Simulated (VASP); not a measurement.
The system is PbSe.

```
Pb Se
1.0
     0.00000    3.42320    3.42320
     3.42320    0.00000    3.42320
     3.42320    3.42320    0.00000
Pb Se
1 1
Direct
  0.00000 0.00000 0.00000
  0.25000 0.25000 0.25000
```

Base run:

| Quantity | Value |
| --- | --- |
| Program | VASP 6.6.1 |
| Functional | PBE |
| Potentials or basis | VASP PAW PBE potentials, release 64 (Pb_d, Se) |
| Cutoff | 500 eV |
| k mesh | 4 × 4 × 4 |
| Occupations | gaussian, width 0.01 eV |
| Spin | no spin polarisation |

Its results: band gap on the k mesh 0.62 eV, indirect (least direct gap 1.15 eV); pressure 0.7 GPa.

Task: The run is repeated on the same cell with these changes: k mesh from 4 × 4 × 4 to 2 × 2 × 2. What comes out?

Result: Band gap on the k mesh 1.17 eV, direct; pressure -0.3 GPa.

Caveats: some runs use coarse meshes; spin-orbit coupling is left out, which moves the levels of the heavy elements.

A k mesh can miss the band edges.

Of two timed runs behind this (PBE single point; inputs of 2 atoms), the shorter took 14 s of wall time and the longer 22 s, on one MPI rank of Intel Xeon 8259CL. Launch command: `mpirun -np 1 vasp_std > vasp.out`. The hosts were shared with other jobs.
